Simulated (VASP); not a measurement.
# Hf (P6_3/mmc) in VASP: a series of runs, part 2 of 2

VASP 6.6.1. Earlier steps stand in the parts before.

## 3. Relaxation of shape and atoms at fixed volume, PBE (23.89 Å³/atom)

This run uses another cell than the first one, of 23.89 Å³/atom.

Contents of INCAR:

```
SYSTEM = Hf
PREC = Accurate ; ENCUT = 600
EDIFF = 1E-7 ; ISMEAR = 0
SIGMA = 0.1 ; LREAL = .False.
LASPH = .True. ; NELM = 60
ALGO = Fast ; ISIF = 4
LWAVE = .False. ; LCHARG = .False.
GGA = PE ; IBRION = 2
NSW = 50 ; EDIFFG = -0.01
```

Contents of KPOINTS:

```
Automatic mesh
0
Gamma
  15 15 8
  0 0 0
```

Contents of POSCAR:

```
Hf
1.0
    3.2676725886      0.0000000000      0.0000000000
   -1.6338362943      2.8298874730      0.0000000000
    0.0000000000      0.0000000000      5.1670848291
Hf
2
Direct
    0.3333333333      0.6666666667      0.2500000000
    0.6666666667      0.3333333333      0.7500000000
```

Potentials or basis: VASP PAW PBE potentials, release 64 (Hf_pv).

Started as:

```
$ cat potpaw_PBE.64/Hf_pv/POTCAR > POTCAR
$ mpirun -np 1 vasp_std > vasp.out
```

OUTCAR:

```text
SYSTEM = Hf
   PREC = Accurate
   ENCUT = 600
   EDIFF = 1E-7
   ISMEAR = 0
   LREAL = .False.
   LASPH = .True.
   NELM = 60
   ISIF = 4
   GGA = PE
   IBRION = 2
   NSW = 50
   EDIFFG = -0.01

 ion  position               nearest neighbor table
   1  0.333  0.667  0.250-   2 3.20   2 3.20   2 3.20   2 3.20   2 3.20   2 3.20
   2  0.667  0.333  0.750-   1 3.20   1 3.20   1 3.20   1 3.20   1 3.20   1 3.20

  LATTYP: Found a hexagonal cell.
 ALAT       =     3.2676725886
 C/A-ratio  =     1.5812737320

  Lattice vectors:

 A1 = (   3.2676725886,   0.0000000000,   0.0000000000)
 A2 = (  -1.6338362943,   2.8298874730,   0.0000000000)
 A3 = (   0.0000000000,   0.0000000000,   5.1670848291)

Analysis of symmetry for initial positions (statically):
=====================================================================
 Subroutine PRICEL returns:
 Original cell was already a primitive cell.

 Routine SETGRP: Setting up the symmetry group for a
 hexagonal supercell.

 Subroutine GETGRP returns: Found 24 space group operations
 (whereof 12 operations were pure point group operations)
 out of a pool of 24 trial point group operations.

The static configuration has the point symmetry D_3d.
 The point group associated with its full space group is D_6h.

Analysis of symmetry for dynamics (positions and initial velocities):
=====================================================================
 Subroutine PRICEL returns:
 Original cell was already a primitive cell.

 Routine SETGRP: Setting up the symmetry group for a
 hexagonal supercell.

 Subroutine GETGRP returns: Found 24 space group operations
 (whereof 12 operations were pure point group operations)
 out of a pool of 24 trial point group operations.

The dynamic configuration has the point symmetry D_3d.
 The point group associated with its full space group is D_6h.

 Subroutine INISYM returns: Found 24 space group operations
 (whereof 12 operations are pure point group operations),
 and found     1 'primitive' translations

----------------------------------------------------------------------------------------

                                     Primitive cell

  volume of cell :      47.7808

  direct lattice vectors                    reciprocal lattice vectors
     3.267672589  0.000000000  0.000000000     0.306028212  0.176685471  0.000000000
    -1.633836294  2.829887473  0.000000000     0.000000000  0.353370941  0.000000000
     0.000000000  0.000000000  5.167084829     0.000000000  0.000000000  0.193532724

  length of vectors
     3.267672589  3.267672589  5.167084829     0.353370941  0.353370941  0.193532724

  position of ions in fractional coordinates (direct lattice)
     0.333333333  0.666666667  0.250000000
     0.666666667  0.333333333  0.750000000

  ion indices of the primitive-cell ions
   primitive index   ion index
[... 116 lines left out ...]

 number of electron      20.0000000 magnetization

 Free energy of the ion-electron system (eV)
  ---------------------------------------------------
  ext. energy  EPLUGINS =         0.00000000
  ---------------------------------------------------
  free energy    TOTEN  =       -19.79731533 eV

  energy without entropy =      -19.78961465  energy(sigma->0) =      -19.79346499

------------------------ aborting loop because EDIFF is reached ----------------------------------------

  FORCE on cell =-STRESS in cart. coord.  units (eV):
  Direction    XX          YY          ZZ          XY          YZ          ZX
  --------------------------------------------------------------------------------------
  -------------------------------------------------------------------------------------
  Total       -1.7952081     -1.7952081     -1.8550410      0.0000000      0.0000000      0.0000000
  in kB      -60.1966171    -60.1966171    -62.2029244      0.0000000      0.0000000      0.0000000
  external PRESSURE =     -60.8653862 kB  Pullay stress =       0.0000000 kB

 VOLUME and BASIS-vectors are now :
 -----------------------------------------------------------------------------
  energy-cutoff  :      600.00
  volume of cell :       47.78
      direct lattice vectors                 reciprocal lattice vectors
     3.267672589  0.000000000  0.000000000     0.306028212  0.176685471  0.000000000
    -1.633836294  2.829887473  0.000000000     0.000000000  0.353370941  0.000000000
     0.000000000  0.000000000  5.167084829     0.000000000  0.000000000  0.193532724

 POSITION                                       TOTAL-FORCE (eV/Angst)
 -----------------------------------------------------------------------------------
     -0.00000      1.88659      1.29177         0.000000     -0.000000      0.000000
      1.63384      0.94330      3.87531        -0.000000      0.000000      0.000000
 -----------------------------------------------------------------------------------
    total drift:                               -0.000000      0.000000     -0.000000

  FREE ENERGIE OF THE ION-ELECTRON SYSTEM (eV)
  ---------------------------------------------------
  free  energy   TOTEN  =       -19.7973153337 eV

  energy  without entropy=      -19.7896146493  energy(sigma->0) =      -19.79346499

--------------------------------------- Ionic step        2  -------------------------------------------

 number of electron      20.0000000 magnetization

 Free energy of the ion-electron system (eV)
  ---------------------------------------------------
  ext. energy  EPLUGINS =         0.00000000
  ---------------------------------------------------
  free energy    TOTEN  =       -19.79735081 eV

  energy without entropy =      -19.78966563  energy(sigma->0) =      -19.79350822

 E-fermi :   4.4899     XC(G=0): -10.9883

 val. band max:        4.4742385795   @ k =   0.0000   0.0000   0.2500
 cond. band min:       4.4904091956   @ k =   0.3333   0.2667   0.2500
 fundamental gap:      0.0161706161
 Fermi energy:         4.4899461759

 k-point     1 :       0.0000    0.0000    0.0000
  band No.  band energies     occupation
      1     -26.6736      2.00000
      2     -26.0761      2.00000
      3     -26.0761      2.00000
      4     -25.9779      2.00000
      5     -25.9715      2.00000
      6     -25.9715      2.00000
      7      -2.6800      2.00000
      8       0.9654      2.00000
      9       4.9233      0.00000
     10       5.6274      0.00000
     11       5.6274      0.00000
     12       5.8995      0.00000
     13       6.3818      0.00000
     14       6.3818      0.00000
[... 377 lines left out ...]
      1     -26.4777      2.00000
      2     -26.3635      2.00000
      3     -26.3343      2.00000
      4     -26.2929      2.00000
      5     -26.1941      2.00000
      6     -26.1437      2.00000
      7       1.9423      2.00000
      8       2.5385      2.00000
      9       2.6508      2.00000
     10       3.2093      2.00000
     11       4.8801      0.00000
     12       5.0710      0.00000
     13       6.2156      0.00000
     14       9.2171      0.00000

 [... further k-points ...]

------------------------ aborting loop because EDIFF is reached ----------------------------------------

  FORCE on cell =-STRESS in cart. coord.  units (eV):
  Direction    XX          YY          ZZ          XY          YZ          ZX
  --------------------------------------------------------------------------------------
  -------------------------------------------------------------------------------------
  Total       -1.8109160     -1.8109160     -1.8231539      0.0000000     -0.0000000      0.0000000
  in kB      -60.7233317    -60.7233317    -61.1336915      0.0000000     -0.0000000      0.0000000
  external PRESSURE =     -60.8601183 kB  Pullay stress =       0.0000000 kB

 VOLUME and BASIS-vectors are now :
 -----------------------------------------------------------------------------
  energy-cutoff  :      600.00
  volume of cell :       47.78
      direct lattice vectors                 reciprocal lattice vectors
     3.269245368 -0.000000000  0.000000000     0.305880987  0.176600470  0.000000000
    -1.634622684  2.831249540  0.000000000     0.000000000  0.353200940  0.000000000
     0.000000000  0.000000000  5.162114430     0.000000000  0.000000000  0.193719069

 POSITION                                       TOTAL-FORCE (eV/Angst)
 -----------------------------------------------------------------------------------
     -0.00000      1.88750      1.29053         0.000000      0.000000      0.000000
      1.63462      0.94375      3.87159        -0.000000     -0.000000      0.000000
 -----------------------------------------------------------------------------------
    total drift:                               -0.000000      0.000000     -0.000000

  FREE ENERGIE OF THE ION-ELECTRON SYSTEM (eV)
  ---------------------------------------------------
  free  energy   TOTEN  =       -19.7973508130 eV

  energy  without entropy=      -19.7896656260  energy(sigma->0) =      -19.79350822

 reached required accuracy - stopping structural energy minimisation
```

CONTCAR:

```text
Hf
   1.00000000000000
     3.2692453675554520   -0.0000000000000000    0.0000000000000000
    -1.6346226837777260    2.8312495395280344    0.0000000000000000
     0.0000000000000000    0.0000000000000000    5.1621144297839798
  Hf
     2
Direct
     0.3333333332999970    0.6666666667000030    0.2500000000000000
     0.6666666667000030    0.3333333332999970    0.7500000000000000

  0.00000000E+00  0.00000000E+00  0.00000000E+00
  0.00000000E+00  0.00000000E+00  0.00000000E+00
```

Run time: 76 s. Hardware: 1 thread of Intel Xeon 6975P-C (Granite Rapids), shared host; peak memory 0.25 GiB.

Results:

| Item | Value |
| --- | --- |
| Free energy | -19.7974 eV |
| Energy gained by relaxing | 0.0 meV/atom |
| Ionic steps | 2 |
| Pressure after relaxing | -6.1 GPa |
| Band gap on the k mesh | zero (bands 10 and 11 overlap by 1.56 eV) |

Final structure:
```yaml
crystal:
  lattice:
    - [3.26925, 0.00000, 0.00000]
    - [-1.63462, 2.83125, 0.00000]
    - [0.00000, 0.00000, 5.16211]
  atoms:
    - { symbol: Hf, position: [0.33333, 0.66667, 0.25000] }
    - { symbol: Hf, position: [0.66667, 0.33333, 0.75000] }
```

Levels at points of the mesh, in eV from the Fermi level:
| k point | band 7 | band 8 | band 9 | band 10 | band 11 | band 12 | band 13 | band 14 |
| --- | --- | --- | --- | --- | --- | --- | --- | --- |
| (0.00, 0.00, 0.00) | -7.17 | -3.52 | 0.43 | 1.14 | 1.14 | 1.41 | 1.89 | 1.89 |
| (0.00, 0.00, 0.50) | -5.30 | -5.30 | 0.16 | 0.16 | 1.03 | 1.03 | 1.03 | 1.03 |

Caveat: spin-orbit coupling is left out, which moves the levels of the heavy elements.

The gap in the log of VASP goes by the Fermi energy; the results here count the filled bands.